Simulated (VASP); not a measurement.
InP:

```
In P
1.0
     0.04519    2.95381    2.95381
     2.95381    0.04519    2.95381
     2.99901    2.99901    0.00000
In P
1 1
Cartesian
  0.0000 0.0000 0.0149
  1.4995 1.4995 1.4620
```

This cell differs from its parent crystal: shear xy strain +3.1%.

Base run:

| Item | Value |
| --- | --- |
| Program | VASP 6.6.1 |
| Functional | r2SCAN |
| Potentials or basis | VASP PAW PBE potentials, release 64 (In_d, P) |
| Cutoff | 520 eV |
| k mesh | 8 × 8 × 8 |
| Occupations | gaussian, width 0.01 eV |
| Spin | no spin polarisation |

Its results: band gap on the k mesh 0.91 eV, direct; pressure -0.1 GPa.

Task: The run is repeated on the same cell with these changes: functional from r2SCAN to PBE; cutoff from 520 eV to 500 eV; k mesh from 8 × 8 × 8 to 4 × 4 × 4. What comes out?

Result: Band gap on the k mesh 0.46 eV, direct; pressure 1.8 GPa.

Several settings changed at once, so the effect can't be laid on one alone.

Caveats: some runs use coarse meshes; spin-orbit coupling is left out, which moves the levels of the heavy elements; the PAW data sets were made with another functional, which shifts forces and pressure a little (some runs).

Wall times with 2 atoms in the input: PBE single point, 34 s; r2SCAN single point, 5.3 min. They ran on one MPI rank of AMD EPYC 7R13. Launch command: `mpirun -np 1 vasp_std > vasp.out`. Each time covers all that its run computed. The hosts were shared with other jobs, which can slow a run.
